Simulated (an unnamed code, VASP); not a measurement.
**Two plane-wave programs on NiO2**

```xyz
3
Lattice="3.5320 0.0000 0.0000 0.0000 3.5320 0.0000 0.0000 0.0000 4.2217" Properties=species:S:1:pos:R:3 pbc="T T T"
Ni    0.0000    0.0000    0.0000
O     1.7660    0.0000    0.0000
O     0.0000    1.7660    0.0000
```

Change from the starting cell: ordered vacancies on the anion sites of rhenium trioxide (P4/mmm, No. 123).

Alike in both runs: functional PBE; k mesh 14 × 14 × 12; occupations gaussian, width 0.1 eV; collinear spin.

The unnamed code relaxed the structure, and its values are those at the end. VASP's run is a single point on that final structure, the one shown.

```csv
,VASP,unnamed code
version,VASP 6.6.1,unnamed code
potentials or method,"VASP PAW PBE potentials, release 64 (Ni_sv_GW, O), cutoff 600 eV","scalar-relativistic, plane waves, PAW"
valence electrons in the cell,30,30
```

|  | VASP | unnamed code | unnamed code less VASP |
| --- | --- | --- | --- |
| gap on the k mesh at the Fermi level (eV) | none | none | - |
| net moment per atom (μB) | 0.79 | 0.79 | -0.001 |
| size of the moment on the site where the two differ most (μB) | 0.99 | 0.96 | -0.027 |

Site moments also hang on the region over which each program counts them. A gap of «none» marks a metal or a gap that the smearing closes.

Time and hardware:

- unnamed code: 9.2 min of wall time on 1 thread of an Intel Xeon Platinum 8375C (Ice Lake), started by `dft run input.yaml --threads 1 --pin off --max-ram 2048MiB --backend cpu --events-out ev --progress --plain --runs-dir out`.

Each time is that of a single run on a host shared with other jobs, which can slow it. The unnamed code's time covers its whole relaxation, of 20 steps. The unnamed code was a development build. These times show the scale of the cost.
